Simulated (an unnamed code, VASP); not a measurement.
**Two plane-wave programs on MgSe**

INCAR

```
SYSTEM = MgSe
PREC     = Accurate       ! precision mode
ENCUT    = 600            ! plane-wave cutoff, eV
EDIFF    = 1E-6           ! SCF threshold, eV
ISMEAR   = 0              ! smearing method
SIGMA    = 0.01           ! smearing width, eV
LREAL    = .False.        ! projectors in reciprocal space
LASPH    = .True.         ! aspherical terms in the spheres
NELM     = 120            ! most SCF steps
ALGO     = Normal         ! electronic algorithm
ISIF     = 2              ! what is computed and relaxed
LWAVE    = .False.        ! write WAVECAR
LCHARG   = .False.        ! write CHGCAR
GGA      = PE             ! functional
NBANDS   = 11             ! bands
GGA_COMPAT= .False.
```

File KPOINTS:

```
regular mesh
0
Gamma
  5 5 5
  0 0 0
```

The input POSCAR:

```
MgSe
1.0
    0.0000000000      2.9490017083      2.9490017083
    2.9490017083      0.0000000000      2.9490017083
    2.9490017083      2.9490017083      0.0000000000
Mg Se
1 1
Direct
    0.0000000000      0.0000000000      0.0000000000
    0.2500000000      0.2500000000      0.2500000000
```

Input for the unnamed code:

```yaml
crystal:
  lattice:
    - [0.0, 2.9490017083340856, 2.9490017083340856]
    - [2.9490017083340856, 0.0, 2.9490017083340856]
    - [2.9490017083340856, 2.9490017083340856, 0.0]
  atoms:
    - { symbol: Mg, position: [0.0, 0.0, 0.0] }
    - { symbol: Se, position: [0.25, 0.25, 0.25] }
basis:
  ecutwfc: 500.0
kpoints:
  mp_grid:
    grid: [5, 5, 5]
hamiltonian:
  pseudopotentials:
    kind: paw
scf:
  occupations:
    method: fixed
output:
  stress: true
```

Alike in both runs: task single point; functional PBE; k mesh 5 × 5 × 5; no spin polarisation.

```csv
,VASP,unnamed code
version,VASP 6.6.1,unnamed code
potentials or method,"VASP PAW PBE potentials, release 64 (Mg, Se), cutoff 600 eV","plane waves, PAW"
occupations,"gaussian, width 0.01 eV",fixed
valence electrons in the cell,8,26
```

The unnamed code gave:

```
pressure (GPa) : 2.5
```

Problem. Estimate VASP's values.

Solution. Pressure (GPa): 2.4.

VASP's potentials hold 8 valence electrons a cell and the unnamed code's 26, so a difference there can come from the potentials and not from the codes.
